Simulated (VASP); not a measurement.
# Mg2Sc2H4C3 (an interface model) in VASP: single point with PBE

Aim: the single point of Mg2Sc2H4C3 (an interface model) with PBE.

Everything below comes from runs of VASP 6.6.1. Logs are shortened: lines on timing, memory, paths and dates and some standing lists are left out, and cuts for length are marked.

**1. The cell of the first run**

The cell holds layers of an interface, 11 atoms: a = 3.350 Å, b = 3.369 Å, c = 10.253 Å, α = 90.19°, β = 90.02°, γ = 88.89°.

**2. Single point, PBE**

Contents of INCAR:

```
SYSTEM = Mg2Sc2H4C3
PREC = Accurate ; ENCUT = 520
EDIFF = 1E-6 ; ISMEAR = 0
SIGMA = 0.2829 ; LREAL = .False.
LASPH = .True. ; NELM = 120
ALGO = Normal ; ISIF = 2
LWAVE = .False. ; LCHARG = .False.
GGA = PE ; NBANDS = 32
GGA_COMPAT = .False.
```

Contents of KPOINTS:

```
Automatic mesh
0
Gamma
  5 5 2
  0.5 0 0.5
```

Contents of POSCAR:

```
Mg2Sc2H4C3
1.0
   -3.3500510000      0.0097270000      0.0004380000
   -0.0556780000      3.3687970000      0.0056120000
    0.0013270000     -0.0169730000    -10.2527490000
Mg C Sc H
2 3 2 4
Direct
    0.5044830000      0.5029600000      0.6084070000
    0.9879470000      0.0136280000      0.7855420000
    0.0453300000      0.0119690000      0.5976830000
    0.4868530000      0.5131360000      0.8217880000
    0.6688700000      0.6821490000      0.9449320000
    0.1957010000      0.6848080000      0.4385850000
    0.7607560000      0.2314370000      0.1711400000
    0.2087130000      0.2493610000      0.3078540000
    0.7103060000      0.7152590000      0.0692400000
    0.7201850000      0.6848170000      0.3053440000
    0.2207110000      0.1962850000      0.0677960000
```

Potentials or basis: VASP PAW PBE potentials, release 64 (Mg, C, Sc_sv, H).

Started as:

```sh
> cat potpaw_PBE.64/Mg/POTCAR potpaw_PBE.64/C/POTCAR potpaw_PBE.64/Sc_sv/POTCAR potpaw_PBE.64/H/POTCAR > POTCAR
> mpirun -np 1 vasp_std > vasp.out
```

OUTCAR:

```text
SYSTEM = Mg2Sc2H4C3
   PREC = Accurate
   ENCUT = 520
   EDIFF = 1E-6
   ISMEAR = 0
   LREAL = .False.
   LASPH = .True.
   NELM = 120
   ISIF = 2
   GGA = PE

 ion  position               nearest neighbor table
   1  0.504  0.503  0.608-   6 2.11   4 2.19   3 2.28   3 2.28   3 2.43   3 2.52   2 2.92   6 2.97
                             2 2.99   2 3.02   2 3.02   6 3.43
   2  0.988  0.014  0.786-   3 1.94   5 2.26   4 2.38   4 2.38   4 2.42   4 2.43   1 2.92   1 2.99
                             1 3.02   1 3.02
   3  0.045  0.012  0.598-   2 1.94   6 2.02   1 2.28   1 2.28   1 2.43   1 2.52
   4  0.487  0.513  0.822-   5 1.52   1 2.19   2 2.38   2 2.38   2 2.42   2 2.43
   5  0.669  0.682  0.945-   9 1.29   4 1.52   2 2.26
   6  0.196  0.685  0.439-   8 1.98   3 2.02  10 2.10   1 2.11   1 2.97   1 3.43
   7  0.761  0.231  0.171-  11 1.87   9 1.94   9 2.04   8 2.05  10 2.06  11 2.10
   8  0.209  0.249  0.308-   6 1.98   7 2.05
   9  0.710  0.715  0.069-   5 1.29   7 1.94   7 2.04
  10  0.720  0.685  0.305-   7 2.06   6 2.10
  11  0.221  0.196  0.068-   7 1.87   7 2.10

  LATTYP: Found a triclinic cell.
 ALAT       =     3.3692617532
 B/A-ratio  =     0.9943024304
 C/A-ratio  =     3.0430295673
 COS(alpha) =     0.0002649782
 COS(beta)  =     0.0033230111
 COS(gamma) =     0.0194285549

  Lattice vectors:

 A1 = (  -0.0556780000,   3.3687970000,   0.0056120000)
 A2 = (  -3.3500510000,   0.0097270000,   0.0004380000)
 A3 = (  -0.0013270000,   0.0169730000,  10.2527490000)

Analysis of symmetry for initial positions (statically):
=====================================================================
 Subroutine PRICEL returns:
 Original cell was already a primitive cell.

 Routine SETGRP: Setting up the symmetry group for a
 triclinic supercell.

 Subroutine GETGRP returns: Found  1 space group operations
 (whereof  1 operations were pure point group operations)
 out of a pool of  2 trial point group operations.

The static configuration has the point symmetry C_1 .

Analysis of symmetry for dynamics (positions and initial velocities):
=====================================================================
 Subroutine PRICEL returns:
 Original cell was already a primitive cell.

 Routine SETGRP: Setting up the symmetry group for a
 triclinic supercell.

 Subroutine GETGRP returns: Found  1 space group operations
 (whereof  1 operations were pure point group operations)
 out of a pool of  2 trial point group operations.

The dynamic configuration has the point symmetry C_1 .

 Subroutine INISYM returns: Found  1 space group operations
 (whereof  1 operations are pure point group operations),
 and found     1 'primitive' translations

----------------------------------------------------------------------------------------

                                     Primitive cell

  volume of cell :     115.7030

  direct lattice vectors                    reciprocal lattice vectors
    -3.350051000  0.009727000  0.000438000    -0.298517248 -0.004933711 -0.000030469
    -0.055678000  3.368797000  0.005612000     0.000861871  0.296856933 -0.000491323
     0.001327000 -0.016973000-10.252749000    -0.000012281  0.000162278 -0.097535087

  length of vectors
     3.350065150  3.369261753 10.252763135     0.298558017  0.296858591  0.097535223

  position of ions in fractional coordinates (direct lattice)
     0.504483000  0.502960000  0.608407000
     0.987947000  0.013628000  0.785542000
     0.045330000  0.011969000  0.597683000
     0.486853000  0.513136000  0.821788000
     0.668870000  0.682149000  0.944932000
     0.195701000  0.684808000  0.438585000
     0.760756000  0.231437000  0.171140000
     0.208713000  0.249361000  0.307854000
     0.710306000  0.715259000  0.069240000
     0.720185000  0.684817000  0.305344000
     0.220711000  0.196285000  0.067796000

  ion indices of the primitive-cell ions
   primitive index   ion index
                 1           1
                 2           2
                 3           3
                 4           4
                 5           5
                 6           6
                 7           7
                 8           8
                 9           9
                10          10
                11          11

----------------------------------------------------------------------------------------

 KPOINTS: Automatic mesh

Automatic generation of k-mesh.
 Grid dimensions read from file:
 generate k-points for:    5    5    2

 Generating k-lattice:

  Cartesian coordinates                     Fractional coordinates (reciprocal lattice)
    -0.059703450 -0.000986742 -0.000006094     0.200000000  0.000000000  0.000000000
     0.000172374  0.059371387 -0.000098265     0.000000000  0.200000000  0.000000000
    -0.000006140  0.000081139 -0.048767544     0.000000000  0.000000000  0.500000000

  Length of vectors
     0.059711603  0.059371718  0.048767612

  Shift w.r.t. Gamma in fractional coordinates (k-lattice)
     0.500000000  0.000000000  0.500000000

 Subroutine IBZKPT returns following result:
 ===========================================

 Found     25 irreducible k-points:

 Following reciprocal coordinates:
            Coordinates               Weight
  0.100000 -0.000000  0.250000      2.000000
  0.300000 -0.000000  0.250000      2.000000
  0.500000  0.000000  0.250000      2.000000
 -0.300000 -0.000000  0.250000      2.000000
 -0.100000  0.000000  0.250000      2.000000
  0.100000  0.200000  0.250000      2.000000
[... 16 lines left out ...]
  0.500000 -0.200000  0.250000      2.000000
 -0.300000 -0.200000  0.250000      2.000000
   k-points           NKPTS =     25   k-points in BZ     NKDIM =     25   number of bands    NBANDS=     32
   number of dos      NEDOS =    301   number of ions     NIONS =     11
   total plane-waves  NPLWV =  62720
   dimension x,y,z NGX =    28 NGY =   28 NGZ =   80
   dimension x,y,z NGXF=    56 NGYF=   56 NGZF=  160
   ions per type =               2   3   2   4
   NGX,Y,Z   is equivalent  to a cutoff of  13.89, 13.82, 12.97 a.u.
   NGXF,Y,Z  is equivalent  to a cutoff of  27.79, 27.63, 25.94 a.u.
 SYSTEM =  Mg2Sc2H4C3
   PREC   = accura    normal or accurate (medium, high low for compatibility)
   ISTART =      0    job   : 0-new  1-cont  2-samecut
   ICHARG =      2    charge: 1-file 2-atom 10-const
   ISPIN  =      1    spin polarized calculation?
   LNONCOLLINEAR =      F non collinear calculations
   LSORBIT =      F    spin-orbit coupling
   LASPH  =      T    aspherical Exc in radial PAW
   ENCUT  =  520.0 eV  38.22 Ry    6.18 a.u.   6.23  6.26 19.06*2*pi/ulx,y,z
   NELM   =    120;   NELMIN=  2; NELMDL= -5     # of ELM steps
   EDIFF  = 0.1E-05   stopping-criterion for ELM
   LREAL  =      F    real-space projection
   EDIFFG = 0.1E-04   stopping-criterion for IOM
   NSW    =      0    number of steps for IOM
   IBRION =     -1    ionic relax: 0-MD 1-quasi-New 2-CG
   NFREE  =      0    steps in history (QN), initial steepest desc. (CG)
   ISIF   =      2    stress and relaxation
   ISYM   =      2    0-nonsym 1-usesym 2-fastsym
   POTIM  = 0.5000    time-step for ionic-motion
   TEBEG  =    0.0;   TEEND  =   0.0 temperature during run
   PSTRESS=    0.0 pullay stress
   NELECT =      42.0000    total number of electrons
   NUPDOWN=      -1.0000    fix difference up-down
   EMIN   =  10.00;   EMAX   =-10.00  energy-range for DOS
   EFERMI =   0.00;   METHOD = LEGACY
   ISMEAR =     0;   SIGMA  =   0.28  broadening in eV -4-tet -1-fermi 0-gaus
   EFERMI_NEDOS =   21; number of points for ismear=-14 and -15
   IALGO  =     38    algorithm
   IMIX   =      4    mixing-type and parameters
     AMIX     =   0.40;   BMIX     =  1.00
     AMIX_MAG =   1.60;   BMIX_MAG =  1.00
  volume/ion in A,a.u.               =      10.52        70.98
  Fermi-wavevector in a.u.,A,eV,Ry     =   1.167821  2.206862 18.555717  1.363807
  Thomas-Fermi vector in A             =   2.304316
   LORBIT       =      0    0 simple, 1 ext, 2 COOP (PROOUT), +10 PAW based schemes
   GGA     = PE    functional components
   LHFCALC =     F    Hartree Fock is set to
   AEXX    =    0.0000 exact exchange contribution
   IVDW    =     0    specifies the selected vdW correction
   LEPSILON=     F    determine dielectric tensor
   LRPA    =     F    only Hartree local field effects (RPA)
 non-spin polarized calculation
 Gauss-broadening in eV      SIGMA  =   0.28
  energy-cutoff  :      520.00
  volume of cell :      115.70
 maximum number of plane-waves:      3136
 NGX is ok and might be reduce to    28
   NGX = 13   NGY = 13   NGZ = 39

 number of electron      42.0000002 magnetization

 Free energy of the ion-electron system (eV)
  ---------------------------------------------------
  ext. energy  EPLUGINS =         0.00000000
  ---------------------------------------------------
  free energy    TOTEN  =       -51.13219958 eV

  energy without entropy =      -51.01183241  energy(sigma->0) =      -51.07201600

 E-fermi :   3.7809     XC(G=0): -10.1466

 val. band max:        3.7623005083   @ k =   0.5000   0.2000   0.2500
 cond. band min:       3.8091446562   @ k =  -0.1000   0.4000   0.2500
 fundamental gap:      0.0468441479
 Fermi energy:         3.7808843428

 k-point     1 :       0.1000   -0.0000    0.2500
  band No.  band energies     occupation
      1     -45.7058      2.00000
      2     -45.3170      2.00000
      3     -24.4182      2.00000
      4     -24.3039      2.00000
      5     -24.2920      2.00000
      6     -24.2336      2.00000
[... 24 lines left out ...]
     31       7.2128      0.00000
     32       7.8071      0.00000

 k-point     2 :       0.3000   -0.0000    0.2500
  band No.  band energies     occupation
      1     -45.6969      2.00000
      2     -45.3080      2.00000
      3     -24.4073      2.00000
      4     -24.3523      2.00000
      5     -24.3127      2.00000
      6     -24.2833      2.00000
[... 24 lines left out ...]
     31       7.8270      0.00000
     32       8.4433      0.00000

 k-point     3 :       0.5000    0.0000    0.2500
  band No.  band energies     occupation
      1     -45.6915      2.00000
      2     -45.3025      2.00000
      3     -24.4246      2.00000
      4     -24.3938      2.00000
      5     -24.3319      2.00000
      6     -24.2788      2.00000
[... 24 lines left out ...]
     31       8.1093      0.00000
     32       8.7357      0.00000

 k-point     4 :      -0.3000   -0.0000    0.2500
  band No.  band energies     occupation
      1     -45.6969      2.00000
      2     -45.3080      2.00000
      3     -24.4073      2.00000
      4     -24.3523      2.00000
      5     -24.3127      2.00000
      6     -24.2833      2.00000
[... 24 lines left out ...]
     31       7.8672      0.00000
     32       8.4290      0.00000

 k-point     5 :      -0.1000    0.0000    0.2500
  band No.  band energies     occupation
      1     -45.7058      2.00000
      2     -45.3170      2.00000
      3     -24.4182      2.00000
      4     -24.3038      2.00000
      5     -24.2920      2.00000
      6     -24.2336      2.00000
[... 584 lines left out ...]
     31       7.4847      0.00000
     32       8.3970      0.00000

 k-point    22 :       0.3000   -0.2000    0.2500
  band No.  band energies     occupation
      1     -45.6916      2.00000
      2     -45.3030      2.00000
      3     -24.3938      2.00000
      4     -24.3601      2.00000
      5     -24.3426      2.00000
      6     -24.3102      2.00000
[... 24 lines left out ...]
     31       8.1266      0.00000
     32       8.6780      0.00000

 k-point    23 :       0.5000   -0.2000    0.2500
  band No.  band energies     occupation
      1     -45.6861      2.00000
      2     -45.2975      2.00000
      3     -24.4137      2.00000
      4     -24.3849      2.00000
      5     -24.3539      2.00000
      6     -24.3237      2.00000
[... 24 lines left out ...]
     31       8.1991      0.00000
     32       8.7707      0.00000

 k-point    24 :      -0.3000   -0.2000    0.2500
  band No.  band energies     occupation
      1     -45.6916      2.00000
      2     -45.3031      2.00000
      3     -24.3919      2.00000
      4     -24.3654      2.00000
      5     -24.3356      2.00000
      6     -24.3119      2.00000
[... 24 lines left out ...]
     31       7.8665      0.00000
     32       8.5587      0.00000

 [... further k-points ...]

------------------------ aborting loop because EDIFF is reached ----------------------------------------

  FORCE on cell =-STRESS in cart. coord.  units (eV):
  Direction    XX          YY          ZZ          XY          YZ          ZX
  --------------------------------------------------------------------------------------
  -------------------------------------------------------------------------------------
  Total        2.1990183     -0.4439424      5.0633998      4.7572144      5.9139387     -1.1295636
  in kB       30.4505325     -6.1474175     70.1145685     65.8747179     81.8922603    -15.6414402
  external PRESSURE =      31.4725611 kB  Pullay stress =       0.0000000 kB

 VOLUME and BASIS-vectors are now :
 -----------------------------------------------------------------------------
  energy-cutoff  :      520.00
  volume of cell :      115.70
      direct lattice vectors                 reciprocal lattice vectors
    -3.350051000  0.009727000  0.000438000    -0.298517248 -0.004933711 -0.000030469
    -0.055678000  3.368797000  0.005612000     0.000861871  0.296856933 -0.000491323
     0.001327000 -0.016973000-10.252749000    -0.000012281  0.000162278 -0.097535087

 POSITION                                       TOTAL-FORCE (eV/Angst)
 -----------------------------------------------------------------------------------
     -1.71724      1.68895     -6.23480        -2.903889     -1.828617     -4.991981
     -3.30939      0.04219     -8.05346        -0.118605      0.331748     -3.244474
     -0.15173      0.03062     -6.12781         0.530011      0.719568      2.684345
     -1.65846      1.71944     -8.42249        -2.986701      2.806919     -6.717291
     -2.27748      2.28849     -9.68403         2.321452     -2.153833      4.945310
     -0.69316      2.30144     -4.49277         2.301743      1.739117      6.364975
     -2.56123      0.78416     -1.75302         1.063277     -0.739075     -0.289210
     -0.71267      0.83685     -3.15486        -0.173328     -0.828364      0.147096
     -2.41929      2.41530     -0.70558         0.614062     -0.336265      1.594080
     -2.45038      2.30883     -3.12646        -0.053486      0.338492     -0.239780
     -0.75023      0.66224     -0.69390        -0.594536     -0.049690     -0.253070
 -----------------------------------------------------------------------------------
    total drift:                                0.000333     -0.000096     -0.001240

  FREE ENERGIE OF THE ION-ELECTRON SYSTEM (eV)
  ---------------------------------------------------
  free  energy   TOTEN  =       -51.1321995822 eV

  energy  without entropy=      -51.0118324127  energy(sigma->0) =      -51.07201600
```

Run time: 2.4 min. Hardware: 1 thread of Intel Xeon 8481C, shared host; peak memory 0.29 GiB.

Results:

```
Free energy            : -51.1322 eV
Pressure               : 3.1 GPa
Largest force          : 7.869 eV/Å
Band gap on the k mesh : zero (bands 21 and 22 overlap by 0.70 eV)
```

Forces in eV/Å, atoms in the order of the input:
```
Mg  -2.904 -1.829 -4.992
Mg  -0.119  0.332 -3.244
C    0.530  0.720  2.684
C   -2.987  2.807 -6.717
C    2.321 -2.154  4.945
Sc   2.302  1.739  6.365
Sc   1.063 -0.739 -0.289
H   -0.173 -0.828  0.147
H    0.614 -0.336  1.594
H   -0.053  0.338 -0.240
H   -0.595 -0.050 -0.253
```

Levels at points of the mesh, in eV from the Fermi level:
| k point | band 19 | band 20 | band 21 | band 22 | band 23 | band 24 |
| --- | --- | --- | --- | --- | --- | --- |
| (0.10, 0.00, 0.25) | -1.09 | -0.79 | -0.48 | 0.53 | 1.07 | 1.52 |

Caveat: the k points lie up to 0.38 Å⁻¹ apart, too coarse for converged energies and pressures of a metal; so wide a smearing shifts energies and pressures.

The gap in the log of VASP goes by the Fermi energy; the results here count the filled bands.